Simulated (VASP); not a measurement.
# YZrF2 (P4/mmm) in VASP: a series of runs

Runs on YZrF2. Level: PBE. Tasks: single point, relaxation of cell and atoms.

All numbers are computed with VASP 6.6.1; they aren't measurements. Logs are shortened: lines on timing, memory, paths and dates and some standing lists are left out, and cuts for length are marked.

## Step 1: The cell of the first run

The structure is tetragonal, space group P4/mmm (No. 123). Conventional cell: a = 4.511 Å, b = 4.511 Å, c = 3.353 Å, α = 90.00°, β = 90.00°, γ = 90.00°. Y (site symmetry 4/mmm) has 8 F at 2.81 Å and 2 Y at 3.35 Å and 8 Zr at 3.60 Å within 3.7 Å. Zr (site symmetry 4/mmm) has 4 F at 2.26 Å within 3.0 Å. F (site symmetry mmm) has 2 Zr at 2.26 Å and 4 Y at 2.81 Å within 3.0 Å.

## Step 2: Single point, PBE, collinear spin

INCAR

```
SYSTEM = YZrF2
PREC = Accurate
ENCUT = 520
EDIFF = 1E-7
ISMEAR = 0
SIGMA = 0.1
LREAL = .False.
LASPH = .True.
NELM = 150
ALGO = Normal
ISIF = 2
LWAVE = .False.
LCHARG = .False.
ISPIN = 2
MAGMOM = 0 1 0 0
LORBIT = 11
LMAXMIX = 4
GGA = PE
NBANDS = 30
```

KPOINTS

```
Automatic mesh
0
Gamma
  4 4 6
  0 0 0
```

POSCAR

```
YZrF2
1.0
    4.5114657221      0.0000000000      0.0000000000
    0.0000000000      4.5114657221      0.0000000000
    0.0000000000      0.0000000000      3.3528982225
Y Zr F
1 1 2
Direct
    0.5000000000      0.5000000000      0.5000000000
    0.0000000000      0.0000000000      0.0000000000
    0.5000000000      0.0000000000      0.0000000000
    0.0000000000      0.5000000000      0.0000000000
```

Potentials or basis: VASP PAW PBE potentials, release 64 (Y_sv, Zr_sv, F).

On the command line:

```bash
$ cat potpaw_PBE.64/Y_sv/POTCAR potpaw_PBE.64/Zr_sv/POTCAR potpaw_PBE.64/F/POTCAR > POTCAR
$ mpirun -np 1 vasp_std > vasp.out
```

OUTCAR:

```text
SYSTEM = YZrF2
   PREC = Accurate
   ENCUT = 520
   EDIFF = 1E-7
   ISMEAR = 0
   LREAL = .False.
   LASPH = .True.
   NELM = 150
   ISIF = 2
   ISPIN = 2
   LORBIT = 11
   GGA = PE

 ion  position               nearest neighbor table
   1  0.500  0.500  0.500-   3 2.81   4 2.81   3 2.81   4 2.81   3 2.81   3 2.81   4 2.81   4 2.81
                             2 3.60   2 3.60   2 3.60   2 3.60   2 3.60   2 3.60   2 3.60   2 3.60
   2  0.000  0.000  0.000-   3 2.26   4 2.26   4 2.26   3 2.26   1 3.60   1 3.60   1 3.60   1 3.60
                             1 3.60   1 3.60   1 3.60   1 3.60
   3  0.500  0.000  0.000-   2 2.26   2 2.26   1 2.81   1 2.81   1 2.81   1 2.81
   4  0.000  0.500  0.000-   2 2.26   2 2.26   1 2.81   1 2.81   1 2.81   1 2.81

  LATTYP: Found a simple tetragonal cell.
 ALAT       =     4.5114657221
 C/A-ratio  =     0.7431948792

  Lattice vectors:

 A1 = (   4.5114657221,   0.0000000000,   0.0000000000)
 A2 = (   0.0000000000,   4.5114657221,   0.0000000000)
 A3 = (   0.0000000000,   0.0000000000,   3.3528982225)

Analysis of symmetry for initial positions (statically):
=====================================================================
 Subroutine PRICEL returns:
 Original cell was already a primitive cell.

 Routine SETGRP: Setting up the symmetry group for a
 simple tetragonal supercell.

 Subroutine GETGRP returns: Found 16 space group operations
 (whereof 16 operations were pure point group operations)
 out of a pool of 16 trial point group operations.

The static configuration has the point symmetry D_4h.

Analysis of symmetry for dynamics (positions and initial velocities):
=====================================================================
 Subroutine PRICEL returns:
 Original cell was already a primitive cell.

 Routine SETGRP: Setting up the symmetry group for a
 simple tetragonal supercell.

 Subroutine GETGRP returns: Found 16 space group operations
 (whereof 16 operations were pure point group operations)
 out of a pool of 16 trial point group operations.

The dynamic configuration has the point symmetry D_4h.

Analysis of structural, dynamic, and magnetic symmetry:
=====================================================================
 Subroutine PRICEL returns:
 Original cell was already a primitive cell.

 Routine SETGRP: Setting up the symmetry group for a
 simple tetragonal supercell.

[... 136 lines left out ...]
   LEPSILON=     F    determine dielectric tensor
   LRPA    =     F    only Hartree local field effects (RPA)
 spin polarized calculation
 Gauss-broadening in eV      SIGMA  =   0.10
  energy-cutoff  :      520.00
  volume of cell :       68.24
 maximum number of plane-waves:      1881
 NGX is ok and might be reduce to    36

 number of electron      37.0000009 magnetization       0.0019076

 number of electron      37.0000009 magnetization      -0.0006042

 Free energy of the ion-electron system (eV)
  ---------------------------------------------------
  ext. energy  EPLUGINS =         0.00000000
  ---------------------------------------------------
  free energy    TOTEN  =       -25.36735860 eV

  energy without entropy =      -25.35132934  energy(sigma->0) =      -25.35934397

 E-fermi :   6.8515     XC(G=0): -10.4961

 val. band max:        6.7671215645   @ k =   0.2500   0.0000   0.3333
 cond. band min:       6.8553148003   @ k =   0.5000   0.5000   0.5000
 fundamental gap:      0.0881932358
 Fermi energy:         6.8514509393

 spin component 1

 k-point     1 :       0.0000    0.0000    0.0000
  band No.  band energies     occupation
      1     -43.1569      1.00000
      2     -36.9550      1.00000
      3     -21.4413      1.00000
      4     -21.4413      1.00000
      5     -20.6797      1.00000
      6     -19.9693      1.00000
[... 781 lines left out ...]
     29      13.4021      0.00000
     30      14.3005      0.00000
 Fermi energy:         6.8514509393

 spin component 2

 k-point     1 :       0.0000    0.0000    0.0000
  band No.  band energies     occupation
      1     -43.1569      1.00000
      2     -36.9552      1.00000
      3     -21.4414      1.00000
      4     -21.4414      1.00000
      5     -20.6798      1.00000
      6     -19.9694      1.00000
[... 781 lines left out ...]
     29      13.4015      0.00000
     30      14.3004      0.00000

------------------------ aborting loop because EDIFF is reached ----------------------------------------

  FORCE on cell =-STRESS in cart. coord.  units (eV):
  Direction    XX          YY          ZZ          XY          YZ          ZX
  --------------------------------------------------------------------------------------
  -------------------------------------------------------------------------------------
  Total       -0.0107059     -0.0107059      0.0515531      0.0000000      0.0000000      0.0000000
  in kB       -0.2513505     -0.2513505      1.2103468      0.0000000      0.0000000      0.0000000
  external PRESSURE =       0.2358819 kB  Pullay stress =       0.0000000 kB

 VOLUME and BASIS-vectors are now :
 -----------------------------------------------------------------------------
  energy-cutoff  :      520.00
  volume of cell :       68.24
      direct lattice vectors                 reciprocal lattice vectors
     4.511465722  0.000000000  0.000000000     0.221657453  0.000000000  0.000000000
     0.000000000  4.511465722  0.000000000     0.000000000  0.221657453  0.000000000
     0.000000000  0.000000000  3.352898222     0.000000000  0.000000000  0.298249435

 POSITION                                       TOTAL-FORCE (eV/Angst)
 -----------------------------------------------------------------------------------
      2.25573      2.25573      1.67645         0.000000      0.000000      0.000000
      0.00000      0.00000      0.00000         0.000000      0.000000      0.000000
      2.25573      0.00000      0.00000         0.000000      0.000000      0.000000
      0.00000      2.25573      0.00000         0.000000      0.000000      0.000000
 -----------------------------------------------------------------------------------
    total drift:                                0.000000      0.000000     -0.000000

  FREE ENERGIE OF THE ION-ELECTRON SYSTEM (eV)
  ---------------------------------------------------
  free  energy   TOTEN  =       -25.3673586047 eV

  energy  without entropy=      -25.3513293422  energy(sigma->0) =      -25.35934397

 total charge

# of ion       s       p       d       f       tot
--------------------------------------------------
    1        2.236   6.096   1.020   0.023   9.374
    2        2.167   5.955   1.596   0.000   9.717
    3        1.745   4.335   0.000   0.000   6.080
    4        1.745   4.335   0.000   0.000   6.080
--------------------------------------------------
tot          7.893  20.720   2.616   0.023  31.252

 magnetization (x)

# of ion       s       p       d       f       tot
--------------------------------------------------
    1       -0.000  -0.000  -0.000  -0.000  -0.000
    2       -0.000  -0.000  -0.000   0.000  -0.000
    3       -0.000  -0.000   0.000   0.000  -0.000
    4       -0.000  -0.000   0.000   0.000  -0.000
--------------------------------------------------
tot         -0.000  -0.000  -0.000  -0.000  -0.000
```

OSZICAR:

```text
N       E                     dE             d eps       ncg     rms          rms(c)
DAV:   1     0.267132972557E+03    0.26713E+03   -0.20080E+04  2880   0.123E+03
DAV:   2    -0.941437982539E+01   -0.27655E+03   -0.26840E+03  3392   0.329E+02
DAV:   3    -0.264865112757E+02   -0.17072E+02   -0.16627E+02  4412   0.678E+01
DAV:   4    -0.271808777881E+02   -0.69437E+00   -0.68789E+00  3964   0.110E+01
[... 12 lines left out ...]
DAV:  17    -0.253673563890E+02   -0.23872E-05   -0.10558E-05  3240   0.844E-03    0.341E-03
DAV:  18    -0.253673572514E+02   -0.86247E-06   -0.24910E-06  3370   0.407E-03    0.332E-03
DAV:  19    -0.253673574328E+02   -0.18138E-06   -0.12649E-07  2668   0.111E-03    0.311E-03
DAV:  20    -0.253673585314E+02   -0.10986E-05   -0.12819E-05  3216   0.866E-03    0.164E-03
DAV:  21    -0.253673586047E+02   -0.73368E-07   -0.36941E-07  3288   0.192E-03
   1 F= -.25367359E+02 E0= -.25359344E+02  d E =-.160293E-01  mag=    -0.0001
```

stdout:

```text
POSCAR found type information on POSCAR Y ZrF
 POSCAR found :  3 types and       4 ions
 scaLAPACK will be used
 LDA part: xc-table for (Slater+PW92), standard interpolation
 POSCAR, INCAR and KPOINTS ok, starting setup
 FFT: planning ... GRIDC
 FFT: planning ... GRID_SOFT
 FFT: planning ... GRID
 WAVECAR not read
 entering main loop
```

Run time: 5.3 min. Hardware: 1 thread of Intel Xeon 8259CL, shared host; peak memory 0.27 GiB.

Results:

```
Free energy                                           : -25.3674 eV
Pressure                                              : 0.0 GPa
Net moment                                            : 0.00 μB per cell
Valence electrons inside the program's atomic spheres : Y 9.37; Zr 9.72; F 6.08
```

Stress tensor (GPa, compression positive):
```
-0.03  0.00  0.00
 0.00 -0.03  0.00
 0.00  0.00  0.12
```

(Continued in part 2 of 2.)
